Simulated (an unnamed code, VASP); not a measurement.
## Two plane-wave programs on Cs2Bi2B3Ir2

```xyz
9
Lattice="4.9220 0.0000 0.0000 -2.4610 4.2626 0.0000 0.0000 0.0000 13.8061" Properties=species:S:1:pos:R:3 pbc="T T T"
Cs    2.4610    1.4209    4.6464
Cs    0.0000    2.8417    9.1597
B    -1.2305    2.1313    0.0000
B     2.4610    0.0000    0.0000
B     1.2305    2.1313    0.0000
Bi    0.0000    0.0000   11.4853
Bi    0.0000    0.0000    2.3208
Ir    2.4610    1.4209   12.5020
Ir    0.0000    2.8417    1.3041
```

Alike in both runs: functional PBE; k mesh 4 × 4 × 2; occupations gaussian, width 0.2 eV; no spin polarisation.

The unnamed code relaxed the structure, and its values are those at the end. VASP's run is a single point on that final structure, the one shown.

|  | VASP | unnamed code |
| --- | --- | --- |
| version | VASP 6.6.1 | unnamed code |
| potentials or method | VASP PAW PBE potentials, release 64 (Cs_sv, B, Bi_d, Ir) | scalar-relativistic, plane waves, PAW |
| plane-wave cutoff (eV) | 520 | 420 |
| valence electrons in the cell | 75 | 91 |

|  | VASP | unnamed code | unnamed code less VASP |
| --- | --- | --- | --- |
| gap on the k mesh at the Fermi level (eV) | none | none | - |
| pressure (GPa) | 0.7 | 0.5 | -0.25 |
| rms of the force components (eV/Å) | 0.062 | 0.005 | -0.0567 |

A gap of «none» marks a metal or a gap that the smearing closes. VASP's potentials hold 75 valence electrons a cell and the unnamed code's 91, so a difference there can come from the potentials and not from the codes.

The k mesh is coarse, so the values compare programs but aren't converged. Neither program's run includes spin-orbit coupling.

How long it took:

- unnamed code: 165 s of wall time on 1 thread of an Intel Xeon at 2.5 GHz (Skylake/Cascade Lake), started by `dft run input.yaml --threads 1 --pin off --max-ram 2560MiB --backend cpu --events-out ev --progress --plain --runs-dir out`.

Each run was timed once on a shared host, so it is rough. The unnamed code's time covers its whole relaxation, of 10 steps. The unnamed code was a development build. These times show the scale of the cost.
